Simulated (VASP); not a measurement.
Si16HC15 (a cell with a defect): single point with PBE

System: Si16HC15 (a cell with a defect).

```
CELL_PARAMETERS angstrom
-4.37970 4.37970 -4.37970
4.37970 4.37970 4.37970
4.37970 -4.37970 -4.37970
ATOMIC_POSITIONS crystal
Si 0.98978 0.99553 0.74088
Si 0.00006 0.24981 0.49368
Si 0.99123 0.49990 0.24522
Si 0.99738 0.75628 0.00129
Si 0.24398 0.99967 0.49230
Si 0.23954 0.24980 0.22500
Si 0.24393 0.50402 0.99515
Si 0.24987 0.75617 0.74846
Si 0.50834 0.98747 0.25956
Si 0.47386 0.24985 0.99067
Si 0.49419 0.50001 0.74236
Si 0.49091 0.74331 0.49476
Si 0.74104 0.99955 0.99514
Si 0.74228 0.24973 0.75106
Si 0.77052 0.51204 0.52163
Si 0.74343 0.74326 0.24195
C 0.98662 0.99698 0.98863
C 0.99291 0.24984 0.74412
C 0.00333 0.50320 0.49951
C 0.99439 0.74975 0.24558
C 0.23752 0.99709 0.73787
C 0.25217 0.24982 0.48648
C 0.23944 0.50253 0.24146
C 0.25042 0.76356 0.00160
C 0.49495 0.99637 0.50113
C 0.49023 0.50254 0.99048
C 0.49438 0.74975 0.74558
C 0.74996 0.99630 0.24611
C 0.73530 0.24983 0.00327
C 0.74834 0.50320 0.75452
C 0.73662 0.73605 0.48778
H 0.61716 0.24959 0.36850
```

```yaml
Program: VASP 6.6.1
Task: single point
Functional: PBE
Potentials_or_basis: VASP PAW PBE potentials, release 64 (Si, C, H)
Cutoff: 520 eV
k_mesh: 1 × 1 × 1
Occupations: fermi-dirac, width 0.01 eV
Spin: no spin polarisation
```

- Largest force: 0.985 eV/Å

Forces in eV/Å, atoms in the order of the input:
```
Si   0.055  0.036  0.171
Si   0.195 -0.201 -0.066
Si   0.043 -0.077  0.082
Si  -0.014  0.105 -0.123
Si  -0.043  0.073  0.089
Si   0.676 -0.683 -0.217
Si  -0.045 -0.037  0.161
Si   0.104  0.014 -0.142
Si   0.069  0.083  0.062
Si  -0.676  0.678 -0.220
Si  -0.074  0.021  0.082
Si  -0.099  0.005 -0.127
Si   0.082 -0.025  0.092
Si  -0.196  0.212 -0.090
Si  -0.069 -0.084  0.051
Si  -0.001 -0.096 -0.145
C   -0.200  0.588  0.342
C   -0.003 -0.005  0.051
C   -0.063  0.019  0.189
C    0.010 -0.005 -0.432
C    0.575 -0.204  0.343
C   -0.178  0.176 -0.190
C   -0.582  0.201  0.347
C    0.154  0.147 -0.146
C    0.048 -0.039  0.185
C    0.203 -0.589  0.347
C    0.010 -0.003 -0.421
C   -0.014  0.057  0.186
C    0.165 -0.185 -0.192
C    0.019 -0.041  0.187
C   -0.151 -0.148 -0.149
H    0.000  0.006 -0.308
```

Levels at points of the mesh, in eV from the Fermi level:
```tsv
k point	band 60	band 61	band 62	band 63	band 64	band 65
(0.00, 0.00, 0.00)	-1.15	-1.10	-0.28	0.59	0.83	0.86
```

Wall time 38 s on 1 thread of Intel(R) Xeon(R) Processor (Emerald Rapids), on a shared host, peak memory 0.4 GiB.

Caveat: the k points lie up to 1.01 Å⁻¹ apart, too coarse for converged energies, forces and pressures; the cell carries a net charge on a neutralising background, which shifts energy and pressure; the cell is charged against a uniform background, so pressure and absolute levels hang on convention.
